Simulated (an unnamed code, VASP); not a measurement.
# Sr3Y: VASP beside the unnamed code

File INCAR:

```
SYSTEM = Sr3Y
PREC = Accurate ; ENCUT = 400
EDIFF = 1E-6 ; ISMEAR = -1
SIGMA = 0.0816 ; LREAL = .False.
LASPH = .True. ; NELM = 120
ALGO = Normal ; ISIF = 2
LWAVE = .False. ; LCHARG = .False.
NBANDS = 28 ; GGA_COMPAT = .False.
```

The input KPOINTS:

```
Automatic mesh
0
Gamma
  5 5 5
  0 0 0
```

Contents of POSCAR:

```
Sr3Y
1.0
    6.0382738514      0.0000000000      0.0000000000
    0.0000000000      6.0382738514      0.0000000000
    0.0000000000      0.0000000000      6.0382738514
Y Sr
1 3
Direct
    0.0000000000      0.0000000000      0.0000000000
    0.5000000000      0.5000000000      0.0000000000
    0.5000000000      0.0000000000      0.5000000000
    0.0000000000      0.5000000000      0.5000000000
```

Input for the unnamed code:

```yaml
crystal:
  lattice:
    - [6.0382738514, 0.0, 0.0]
    - [0.0, 6.0382738514, 0.0]
    - [0.0, 0.0, 6.0382738514]
  atoms:
    - { symbol: "Y", position: [0.0, 0.0, 0.0] }
    - { symbol: Sr, position: [0.5, 0.5, 0.0] }
    - { symbol: Sr, position: [0.5, 0.0, 0.5] }
    - { symbol: Sr, position: [0.0, 0.5, 0.5] }
kpoints:
  mp_grid: { grid: [5, 5, 5] }
scf:
  occupations: { method: fermi_dirac, width: 0.0816 }
hamiltonian:
  xc: lda
  pseudopotentials: { kind: paw }
output:
  forces: true
  stress: true
  eigenvalues: true
  write_density: true
  write_potential: true
  elf: true
  volumetric_format: npy
```

Alike in both runs: task single point; functional LDA; k mesh 5 × 5 × 5; occupations fermi-dirac, width 0.0816 eV; no spin polarisation.

```csv
,VASP,unnamed code
version,VASP 6.6.1,unnamed code
potentials or method,"VASP PAW LDA potentials, release 64 (Y_sv, Sr_sv)","PAW with the unnamed code's default frozen-core files, scalar-relativistic"
plane-wave cutoff (eV),400,420
valence electrons in the cell,41,41
```

|  | VASP | unnamed code | unnamed code less VASP |
| --- | --- | --- | --- |
| pressure (GPa) | -3.2 | -3.1 | +0.04 |

LDA's correlation is that of Perdew and Zunger in VASP and of Perdew and Wang (1992) in the unnamed code.

How long it took:

- unnamed code: 4.6 s of wall time on 1 thread of an Arm Neoverse V1, started by `dft run input.yaml --threads 1 --pin off --max-ram 2560MiB --backend cpu --events-out ev --progress --plain --runs-dir out`.

Each run was timed once on a shared host, so it is rough. A run may also have computed things that aren't shown. The unnamed code was a development build. These times show the scale of the cost.
